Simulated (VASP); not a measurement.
# MgO in VASP: further runs

Runs on MgO. Level: PBE. Tasks: single point.

All numbers are computed with VASP 6.6.1; they aren't measurements. Logs are shortened: lines on timing, memory, paths and dates and some standing lists are left out, and cuts for length are marked.

**1. The cell of the first run**

The cell holds a slab with vacuum, 2 atoms: a = 3.302 Å, b = 3.302 Å, c = 28.000 Å, α = 90.00°, β = 90.00°, γ = 120.00°.

**2. Single point, PBE**

INCAR

```
  PREC = Accurate
  ENCUT = 520
  EDIFF = 1E-6
  ISMEAR = 0
  SIGMA = 0.1
  LREAL = False
  LASPH = True
  NELM = 120
  ALGO = Normal
  ISIF = 2
  LWAVE = False
  LCHARG = True
  LDIPOL = True
  IDIPOL = 3
  DIPOL = 0.5 0.5 0.500
  GGA = PE
  LELF = True
  LVHAR = True
  LVACPOTAV = True
  NBANDS = 11
  GGA_COMPAT = False
  NELMDL = -8
```

KPOINTS

```
Automatic mesh
0
Gamma
  6 6 1
```

POSCAR

```
MgO
1.0
    3.3016048396      0.0000000000      0.0000000000
   -1.6508024198      2.8592736644      0.0000000000
    0.0000000000      0.0000000000     28.0000000000
Mg O
1 1
Direct
    0.3333333333      0.6666666667      0.4999998150
    0.6666666667      0.3333333333      0.5000001850
```

Potentials or basis: VASP PAW PBE potentials, release 64 (Mg, O).

Launch:

```sh
cat potpaw_PBE.64/Mg/POTCAR potpaw_PBE.64/O/POTCAR > POTCAR
mpirun -np 1 vasp_std > vasp.out
```

OUTCAR:

```text
PREC = Accurate
   ENCUT = 520
   EDIFF = 1E-6
   ISMEAR = 0
   LREAL = False
   LASPH = True
   NELM = 120
   ISIF = 2
   GGA = PE
   NELMDL = -8

 ion  position               nearest neighbor table
   1  0.333  0.667  0.500-   2 1.91   2 1.91   2 1.91
   2  0.667  0.333  0.500-   1 1.91   1 1.91   1 1.91

  LATTYP: Found a hexagonal cell.
 ALAT       =     3.3016048396
 C/A-ratio  =     8.4807241812

  Lattice vectors:

 A1 = (   3.3016048396,   0.0000000000,   0.0000000000)
 A2 = (  -1.6508024198,   2.8592736644,   0.0000000000)
 A3 = (   0.0000000000,   0.0000000000,  28.0000000000)

Analysis of symmetry for initial positions (statically):
=====================================================================
 Subroutine PRICEL returns:
 Original cell was already a primitive cell.

 Routine SETGRP: Setting up the symmetry group for a
 hexagonal supercell.

 Subroutine GETGRP returns: Found 12 space group operations
 (whereof 12 operations were pure point group operations)
 out of a pool of 24 trial point group operations.

The static configuration has the point symmetry D_3h.

Analysis of symmetry for dynamics (positions and initial velocities):
=====================================================================
 Subroutine PRICEL returns:
 Original cell was already a primitive cell.

 Routine SETGRP: Setting up the symmetry group for a
 hexagonal supercell.

 Subroutine GETGRP returns: Found 12 space group operations
 (whereof 12 operations were pure point group operations)
 out of a pool of 24 trial point group operations.

The dynamic configuration has the point symmetry D_3h.

 Subroutine INISYM returns: Found 12 space group operations
 (whereof 12 operations are pure point group operations),
 and found     1 'primitive' translations

----------------------------------------------------------------------------------------

                                     Primitive cell

  volume of cell :     264.3254

  direct lattice vectors                    reciprocal lattice vectors
     3.301604840  0.000000000  0.000000000     0.302883006  0.174869585  0.000000000
    -1.650802420  2.859273664  0.000000000     0.000000000  0.349739171  0.000000000
     0.000000000  0.000000000 28.000000000     0.000000000  0.000000000  0.035714286

  length of vectors
     3.301604840  3.301604840 28.000000000     0.349739171  0.349739171  0.035714286

  position of ions in fractional coordinates (direct lattice)
     0.333333333  0.666666667  0.499999815
     0.666666667  0.333333333  0.500000185

  ion indices of the primitive-cell ions
   primitive index   ion index
                 1           1
                 2           2

----------------------------------------------------------------------------------------

 KPOINTS: Automatic mesh

Automatic generation of k-mesh.
 Grid dimensions read from file:
 generate k-points for:    6    6    1

 Generating k-lattice:

  Cartesian coordinates                     Fractional coordinates (reciprocal lattice)
     0.050480501  0.029144931  0.000000000     0.166666667  0.000000000  0.000000000
     0.000000000  0.058289862  0.000000000     0.000000000  0.166666667  0.000000000
     0.000000000  0.000000000  0.035714286     0.000000000  0.000000000  1.000000000

  Length of vectors
     0.058289862  0.058289862  0.035714286

  Shift w.r.t. Gamma in fractional coordinates (k-lattice)
     0.000000000  0.000000000  0.000000000

 Subroutine IBZKPT returns following result:
 ===========================================

 Found      7 irreducible k-points:

 Following reciprocal coordinates:
            Coordinates               Weight
  0.000000  0.000000  0.000000      1.000000
  0.166667  0.000000  0.000000      6.000000
  0.333333  0.000000  0.000000      6.000000
  0.500000  0.000000  0.000000      3.000000
  0.166667  0.166667  0.000000      6.000000
  0.333333  0.166667  0.000000     12.000000
  0.333333  0.333333  0.000000      2.000000
   k-points           NKPTS =      7   k-points in BZ     NKDIM =      7   number of bands    NBANDS=     11
   number of dos      NEDOS =    301   number of ions     NIONS =      2
   total plane-waves  NPLWV = 164640
   dimension x,y,z NGX =    28 NGY =   28 NGZ =  210
   dimension x,y,z NGXF=    56 NGYF=   56 NGZF=  420
   ions per type =               1   1
   NGX,Y,Z   is equivalent  to a cutoff of  14.10, 14.10, 12.47 a.u.
   NGXF,Y,Z  is equivalent  to a cutoff of  28.20, 28.20, 24.94 a.u.
 SYSTEM =  unknown system
   PREC   = accura    normal or accurate (medium, high low for compatibility)
   ISTART =      0    job   : 0-new  1-cont  2-samecut
   ICHARG =      2    charge: 1-file 2-atom 10-const
   ISPIN  =      1    spin polarized calculation?
   LNONCOLLINEAR =      F non collinear calculations
   LSORBIT =      F    spin-orbit coupling
   LASPH  =      T    aspherical Exc in radial PAW
   ENCUT  =  520.0 eV  38.22 Ry    6.18 a.u.   6.14  6.14 52.06*2*pi/ulx,y,z
   NELM   =    120;   NELMIN=  2; NELMDL= -8     # of ELM steps
   EDIFF  = 0.1E-05   stopping-criterion for ELM
   LREAL  =      F    real-space projection
   EDIFFG = 0.1E-04   stopping-criterion for IOM
   NSW    =      0    number of steps for IOM
   IBRION =     -1    ionic relax: 0-MD 1-quasi-New 2-CG
   NFREE  =      0    steps in history (QN), initial steepest desc. (CG)
   ISIF   =      2    stress and relaxation
   ISYM   =      2    0-nonsym 1-usesym 2-fastsym
   POTIM  = 0.5000    time-step for ionic-motion
   TEBEG  =    0.0;   TEEND  =   0.0 temperature during run
   PSTRESS=    0.0 pullay stress
   NELECT =       8.0000    total number of electrons
   NUPDOWN=      -1.0000    fix difference up-down
   EMIN   =  10.00;   EMAX   =-10.00  energy-range for DOS
   EFERMI =   0.00;   METHOD = LEGACY
   ISMEAR =     0;   SIGMA  =   0.10  broadening in eV -4-tet -1-fermi 0-gaus
   EFERMI_NEDOS =   21; number of points for ismear=-14 and -15
   IALGO  =     38    algorithm
   IMIX   =      4    mixing-type and parameters
     AMIX     =   0.40;   BMIX     =  1.00
     AMIX_MAG =   1.60;   BMIX_MAG =  1.00
  volume/ion in A,a.u.               =     132.16       891.88
  Fermi-wavevector in a.u.,A,eV,Ry     =   0.510182  0.964104  3.541403  0.260286
  Thomas-Fermi vector in A             =   1.523058
   LORBIT       =      0    0 simple, 1 ext, 2 COOP (PROOUT), +10 PAW based schemes
   GGA     = PE    functional components
   LHFCALC =     F    Hartree Fock is set to
   AEXX    =    0.0000 exact exchange contribution
   IVDW    =     0    specifies the selected vdW correction
   LEPSILON=     F    determine dielectric tensor
   LRPA    =     F    only Hartree local field effects (RPA)
 non-spin polarized calculation
 Gauss-broadening in eV      SIGMA  =   0.10
  energy-cutoff  :      520.00
  volume of cell :      264.33
 maximum number of plane-waves:      7137
 NGX is ok and might be reduce to    28
   NGX = 13   NGY = 13   NGZ =105

 dipolmoment           0.000000      0.000000      0.000000 electrons x Angstroem

 number of electron       7.9999996 magnetization

 dipolmoment           0.000000      0.000000     -0.000017 electrons x Angstroem

 Free energy of the ion-electron system (eV)
  ---------------------------------------------------
  ext. energy  EPLUGINS =         0.00000000
  ---------------------------------------------------
  free energy    TOTEN  =       -10.98182345 eV

  energy without entropy =      -10.98182345  energy(sigma->0) =      -10.98182345

 E-fermi :  -4.4468     XC(G=0):  -1.3522

 val. band max:       -4.9491888261   @ k =   0.3333   0.3333   0.0000
 cond. band min:      -1.5817598446   @ k =   0.0000   0.0000   0.0000
 fundamental gap:      3.3674289815
 Fermi energy:        -4.4467641624

 k-point     1 :       0.0000    0.0000    0.0000
  band No.  band energies     occupation
      1     -20.2900      2.00000
      2      -5.8996      2.00000
      3      -5.2811      2.00000
      4      -5.2811      2.00000
      5      -1.5818      0.00000
      6       0.0635      0.00000
      7       0.5751      0.00000
      8       0.9192      0.00000
      9       0.9607      0.00000
     10       1.7999      0.00000
     11       1.8517      0.00000

 k-point     2 :       0.1667    0.0000    0.0000
  band No.  band energies     occupation
      1     -20.1919      2.00000
      2      -5.9216      2.00000
      3      -5.7077      2.00000
      4      -5.3403      2.00000
      5      -0.8211      0.00000
      6       0.4633      0.00000
      7       1.0933      0.00000
      8       1.4060      0.00000
      9       1.5046      0.00000
     10       2.2556      0.00000
     11       2.4036      0.00000

 k-point     3 :       0.3333    0.0000    0.0000
  band No.  band energies     occupation
      1     -19.9887      2.00000
      2      -6.8711      2.00000
      3      -5.4544      2.00000
      4      -5.2867      2.00000
      5       0.8512      0.00000
      6       1.5458      0.00000
      7       2.6305      0.00000
      8       2.8662      0.00000
      9       3.0562      0.00000
     10       3.6103      0.00000
     11       3.9491      0.00000

 k-point     4 :       0.5000    0.0000    0.0000
  band No.  band energies     occupation
      1     -19.8832      2.00000
      2      -7.2639      2.00000
      3      -5.5095      2.00000
      4      -5.0536      2.00000
      5       2.5756      0.00000
      6       2.8097      0.00000
      7       3.3554      0.00000
      8       4.4174      0.00000
      9       5.1348      0.00000
     10       5.1827      0.00000
     11       5.3189      0.00000

 k-point     5 :       0.1667    0.1667    0.0000
  band No.  band energies     occupation
      1     -20.0409      2.00000
      2      -6.5614      2.00000
      3      -5.5529      2.00000
      4      -5.3988      2.00000
      5       0.3646      0.00000
      6       1.2123      0.00000
      7       2.1208      0.00000
      8       2.3815      0.00000
      9       2.5542      0.00000
     10       3.1673      0.00000
     11       3.4602      0.00000

 k-point     6 :       0.3333    0.1667    0.0000
  band No.  band energies     occupation
      1     -19.8849      2.00000
      2      -7.0156      2.00000
      3      -5.8486      2.00000
      4      -5.0615      2.00000
      5       2.3144      0.00000
      6       2.4975      0.00000
      7       4.1581      0.00000
      8       4.3101      0.00000
      9       4.4909      0.00000
     10       4.6250      0.00000
     11       4.8797      0.00000

 k-point     7 :       0.3333    0.3333    0.0000
  band No.  band energies     occupation
      1     -19.8332      2.00000
      2      -6.6283      2.00000
      3      -6.5424      2.00000
      4      -4.9492      2.00000
      5       3.6828      0.00000
      6       4.0325      0.00000
      7       4.1904      0.00000
      8       4.4890      0.00000
      9       5.4335      0.00000
     10       6.0979      0.00000
     11       6.6516      0.00000

------------------------ aborting loop because EDIFF is reached ----------------------------------------

  FORCE on cell =-STRESS in cart. coord.  units (eV):
  Direction    XX          YY          ZZ          XY          YZ          ZX
  --------------------------------------------------------------------------------------
  -------------------------------------------------------------------------------------
  Total       -0.0375617     -0.0375617     -0.0220738      0.0000000      0.0000000      0.0000000
  in kB       -0.2276759     -0.2276759     -0.1337976      0.0000000      0.0000000      0.0000000
  external PRESSURE =      -0.1963832 kB  Pullay stress =       0.0000000 kB

 VOLUME and BASIS-vectors are now :
 -----------------------------------------------------------------------------
  energy-cutoff  :      520.00
  volume of cell :      264.33
      direct lattice vectors                 reciprocal lattice vectors
     3.301604840  0.000000000  0.000000000     0.302883006  0.174869585  0.000000000
    -1.650802420  2.859273664  0.000000000     0.000000000  0.349739171  0.000000000
     0.000000000  0.000000000 28.000000000     0.000000000  0.000000000  0.035714286

 POSITION                                       TOTAL-FORCE (eV/Angst)
 -----------------------------------------------------------------------------------
     -0.00000      1.90618     13.99999         0.000000      0.000000      0.000000
      1.65080      0.95309     14.00001        -0.000000      0.000000      0.000000
 -----------------------------------------------------------------------------------
    total drift:                                0.000000     -0.000000     -0.007435

  FREE ENERGIE OF THE ION-ELECTRON SYSTEM (eV)
  ---------------------------------------------------
  free  energy   TOTEN  =       -10.9818234512 eV

  energy  without entropy=      -10.9818234512  energy(sigma->0) =      -10.98182345

 vacuum level on the upper side and lower side of the slab         0.588         0.588
```

Run time: 60 s. Hardware: 1 thread of Intel Xeon 8259CL, shared host; peak memory 0.4 GiB.

What came out:

```
Free energy            : -10.9818 eV
Band gap on the k mesh : 3.37 eV (least direct gap 3.70 eV)
```

**3. Single point, PBE**

INCAR

```
SYSTEM = MgO
PREC = Accurate
ENCUT = 520
EDIFF = 1E-6
ISMEAR = 0
SIGMA = 0.02
LREAL = .False.
LASPH = .True.
NELM = 120
ALGO = Normal
ISIF = 2
LWAVE = .False.
LCHARG = .True.
LDIPOL = .True.
IDIPOL = 3
DIPOL = 0.5 0.5 0.500
GGA = PE
LELF = .True.
LVHAR = .True.
LVACPOTAV = .True.
NBANDS = 11
GGA_COMPAT = .False.
NELMDL = -8
```

KPOINTS

```
regular mesh
0
Gamma
  9 9 1
  0 0 0
```

POSCAR

```
MgO
1.0
    3.3016048396      0.0000000000      0.0000000000
   -1.6508024198      2.8592736644      0.0000000000
    0.0000000000      0.0000000000     28.0000000000
Mg O
1 1
Direct
    0.3333333333      0.6666666667      0.5000000000
    0.6666666667      0.3333333333      0.5000000000
```

Potentials or basis: VASP PAW PBE potentials, release 64 (Mg, O).

Launch:

```sh
cat potpaw_PBE.64/Mg/POTCAR potpaw_PBE.64/O/POTCAR > POTCAR
mpirun -np 1 vasp_std > vasp.out
```

It took 85 s on 1 thread of Intel Xeon 8259CL, shared host; peak memory 0.41 GiB.

The run converged. Its results:

```
Free energy            : -10.9819 eV
Band gap on the k mesh : 3.37 eV (least direct gap 3.70 eV)
```

Levels at points of the mesh, in eV from the valence-band top:
| k point | band 1 | band 2 | band 3 | band 4 | band 5 | band 6 | band 7 | band 8 | band 9 |
| --- | --- | --- | --- | --- | --- | --- | --- | --- | --- |
| (0.00, 0.00, 0.00) | -15.34 | -0.95 | -0.33 | -0.33 | 3.37 | 5.01 | 5.52 | 5.87 | 5.91 |

**4. Single point, PBE**

INCAR

```
SYSTEM = MgO
PREC = Accurate ; ENCUT = 520
EDIFF = 1E-6 ; ISMEAR = 0
SIGMA = 0.02 ; LREAL = .False.
LASPH = .True. ; NELM = 120
ALGO = Normal ; ISIF = 2
LWAVE = .False. ; LCHARG = .False.
LDIPOL = .True. ; IDIPOL = 3
DIPOL = 0.5 0.5 0.500 ; GGA = PE
NBANDS = 11 ; GGA_COMPAT = .False.
NELMDL = -8
```

KPOINTS is that of step 3.

POSCAR

```
MgO
1.0
    3.3016048396      0.0000000000      0.0000000000
   -1.6508024198      2.8592736644      0.0000000000
    0.0000000000      0.0000000000     28.0000000000
Mg O
1 1
Direct
    0.3333333333      0.6666666667      0.4999998150
    0.6666666667      0.3333333333      0.5000001850
```

Launch:

```sh
cat potpaw_PBE.64/Mg/POTCAR potpaw_PBE.64/O/POTCAR > POTCAR
mpirun -np 1 vasp_std > vasp.out
```

Wall time 82 s (1 thread of Intel Xeon 8259CL, shared host); peak memory 0.41 GiB.

It converged, with:

```yaml
Free_energy: -10.9819 eV
Band_gap_on_the_k_mesh: 3.37 eV (least direct gap 3.70 eV)
```

Levels at points of the mesh, in eV from the valence-band top:
```tsv
k point	band 1	band 2	band 3	band 4	band 5	band 6	band 7	band 8	band 9
(0.00, 0.00, 0.00)	-15.34	-0.95	-0.33	-0.33	3.37	5.01	5.52	5.87	5.91
```
